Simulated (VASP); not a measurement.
Bi:

```
Bi
1.0
     3.67000    0.00000    0.00000
    -1.83500    3.17831    0.00000
     0.00000    0.00000    5.99311
Bi
2
Direct
  0.33333 0.66667 0.25000
  0.66667 0.33333 0.75000
```

This isn't the form of Bi at room conditions, which is rhombohedral.

| Quantity | Value |
| --- | --- |
| Program | VASP 6.6.1 |
| Task | relaxation of cell and atoms |
| Functional | PBEsol |
| Potentials or basis | VASP PAW PBE potentials, release 64 (Bi_d) |
| Cutoff | 500 eV |
| k mesh | 8 × 8 × 4 |
| Occupations | fermi-dirac, width 0.05 eV |
| Spin | no spin polarisation |

At the start: pressure -6.3 GPa; volume 34.95 Å³/atom.

Task: How do energy, volume and symmetry change on relaxing?

Result: Over 7 steps the energy falls by 111.8 meV/atom and the volume is 30.15 Å³/atom (-13.8 %); space group P6_3/mmc (No. 194, to 0.1 Å) before and after.

The path:
```csv
step,energy change (eV),largest force (eV/Å),pressure (GPa),volume (Å³)
1,0.0000,0.0000,-6.26,69.91
2,-0.1861,0.0000,3.83,56.97
3,-0.2220,0.0000,-0.02,60.17
4,-0.2220,0.0000,0.17,59.99
5,-0.2234,0.0000,0.22,59.93
6,-0.2235,0.0000,0.23,59.93
7,-0.2236,0.0000,-0.15,60.29
```

Final structure:
```yaml
crystal:
  lattice:
    - [3.47848, 0.00000, 0.00000]
    - [-1.73924, 3.01245, 0.00000]
    - [0.00000, 0.00000, 5.75378]
  atoms:
    - { symbol: Bi, position: [0.33333, 0.66667, 0.25000] }
    - { symbol: Bi, position: [0.66667, 0.33333, 0.75000] }
```

Caveat: the PAW data sets were made with another functional, which shifts forces and pressure a little.

Time and hardware: the PBEsol cell relaxation behind this (2 atoms in its input) needed 2.5 min (wall time) on one MPI rank of Intel Xeon (Emerald Rapids). The command was `mpirun -np 1 vasp_std > vasp.out`. The host was shared with other jobs, which can slow a run.
